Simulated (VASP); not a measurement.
Wanted: the native input for a VASP 6.6.1 run.

| Item | Value |
| --- | --- |
| Task | electric field gradients |
| Functional | PBE |
| Potentials or basis | VASP PAW PBE potentials, release 64 (Sm) |
| Cutoff | 520 eV |
| k mesh | 11 × 11 × 11 |
| Occupations | fermi-dirac, width 0.08 eV |
| Spin | collinear spin, ferromagnetic start |
| Starting moments | [5.0] μB |
| Dipole correction | no |
| Further INCAR settings | ALGO = Normal; EDIFF = 1e-08; NBANDS = 18 |

The structure of Sm lies in POSCAR:

```
Sm
1.0
    3.3695265129      0.0000000000      0.0000000000
    0.0000000000      3.3695265129      0.0000000000
    0.0000000000      0.0000000000      3.3695265129
Sm
1
Direct
    0.0000000000      0.0000000000      0.0000000000
```

This isn't the form of Sm at room conditions, which is rhombohedral.

One way to write it, as run:

INCAR

```
SYSTEM = Sm
  ALGO = Normal
  EDIFF = 1E-8
  ENCUT = 520
  GGA = PE
  ISIF = 2
  ISMEAR = -1
  ISPIN = 2
  LASPH = .TRUE.
  LCHARG = .FALSE.
  LEFG = .TRUE.
  LMAXMIX = 6
  LORBIT = 11
  LREAL = .FALSE.
  LWAVE = .FALSE.
  MAGMOM = 5
  NBANDS = 18
  NELM = 150
  PREC = Accurate
  SIGMA = 0.08
```

KPOINTS

```
k-points
0
G
  11 11 11
  0 0 0
```

Potentials or basis: VASP PAW PBE potentials, release 64 (Sm).

Command:

```console
$ cat potpaw_PBE.64/Sm/POTCAR > POTCAR
$ mpirun -np 1 vasp_std > vasp.out
```

Results of the run:

The pressure is -0.2 GPa, the net moment is 6.30 μB per cell and the site moments are Sm +5.68 μB. The largest electric field gradient by atom is zero within the noise of the run. The valence electrons inside the program's atomic spheres are Sm 13.69.

Caveat: the magnetic or orbital state may not be the lowest.

Run time: 94 s on 1 thread of AMD EPYC 9R45 96-Core Processor (Zen 5), with other jobs on the host, peak memory 0.19 GiB.
